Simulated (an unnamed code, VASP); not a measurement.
## AlN: VASP beside the unnamed code

```
Al N
1.0
    -1.63784    2.83682    0.00000
     0.00000    0.00000    4.10063
     4.91352    2.83682    0.00000
Al N
4 4
Cartesian
  -0.4960 1.7672 3.0755
  1.6378 4.7280 3.0755
  1.6378 0.9456 1.0252
  3.2757 3.7824 1.0252
  0.0000 1.8912 1.0252
  1.6378 4.7280 1.0252
  1.6378 0.9456 3.0755
  3.2757 3.7824 3.0755
```

Alike in both runs: task single point; functional LDA; k mesh 8 × 6 × 4; occupations gaussian, width 0.05 eV; no spin polarisation.

|  | VASP | unnamed code |
| --- | --- | --- |
| version | VASP 6.6.1 | unnamed code |
| potentials or method | VASP PAW LDA potentials, release 64 (Al, N), cutoff 520 eV | scalar-relativistic, plane waves, PAW |
| valence electrons in the cell | 32 | 32 |

The unnamed code gave:

| Quantity | Value |
| --- | --- |
| gap on the k mesh at the Fermi level (eV) | 2.18 |
| least direct gap on the mesh (eV) | 2.24 |
| pressure (GPa) | 18.5 |
| traceless stress, the component that is largest in VASP (GPa) | 28.16 |
| rms of the force components (eV/Å) | 7.123 |

Task: Estimate VASP's values.

Result: gap on the k mesh at the Fermi level (eV): 2.18; least direct gap on the mesh (eV): 2.25; pressure (GPa): 19.3; traceless stress, the component that is largest in VASP (GPa): 28.59; rms of the force components (eV/Å): 7.182.

LDA's correlation is that of Perdew and Zunger in VASP and of Perdew and Wang (1992) in the unnamed code. Atom by atom the forces differ by 0.061 eV/Å (rms over components).

Time and hardware:

|  | VASP | unnamed code |
| --- | --- | --- |
| wall time | not given | 13 s |
| run on | 1 core | 2 threads |
| processor | AMD EPYC 7R13 | Arm Neoverse N1 |
| launch command | `mpirun -np 1 vasp_std > vasp.out` | `dft run input.yaml --threads 2 --pin off --max-ram 4096MiB --backend cpu --events-out ev --progress --plain --runs-dir out` |

Each time is that of a single run on a host shared with other jobs, which can slow it. A run may also have computed things that aren't shown. The unnamed code was a development build.
